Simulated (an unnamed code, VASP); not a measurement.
LaTl in VASP and in the unnamed code

```
La Tl
1.0
     3.91807    0.00000    0.00000
     0.00000    3.91807    0.00000
     0.00000    0.00000    3.91807
La Tl
1 1
Direct
  0.00000 0.00000 0.00000
  0.50000 0.50000 0.50000
```

Alike in both runs: functional PBEsol; k mesh 8 × 8 × 8; occupations fermi-dirac, width 0.05 eV; no spin polarisation.

The unnamed code relaxed the structure, and its values are those at the end. VASP's run is a single point on that final structure, the one shown.

```csv
,VASP,unnamed code
version,VASP 6.6.1,unnamed code
potentials or method,"VASP PAW PBE potentials, release 64 (La, Tl_d), cutoff 520 eV","all-electron LAPW, scalar-relativistic"
```

|  | VASP | unnamed code | unnamed code less VASP |
| --- | --- | --- | --- |
| pressure (GPa) | -0.1 | 0.0 | +0.11 |

VASP's potentials were made for PBE, not for PBEsol. The unnamed code ran all-electron here, and VASP with PAW potentials.

Neither program's run includes spin-orbit coupling.

Run times:

- unnamed code: 77 s of wall time on 1 thread (processor not recorded), started by `dft run input.yaml --threads 1 --pin off --max-ram 2048MiB --backend cpu --events-out ev --progress --plain --runs-dir out`.

Each time is that of a single run on a shared host, so it is rough. The unnamed code's time covers its whole relaxation, of 5 steps. The unnamed code was a development build.
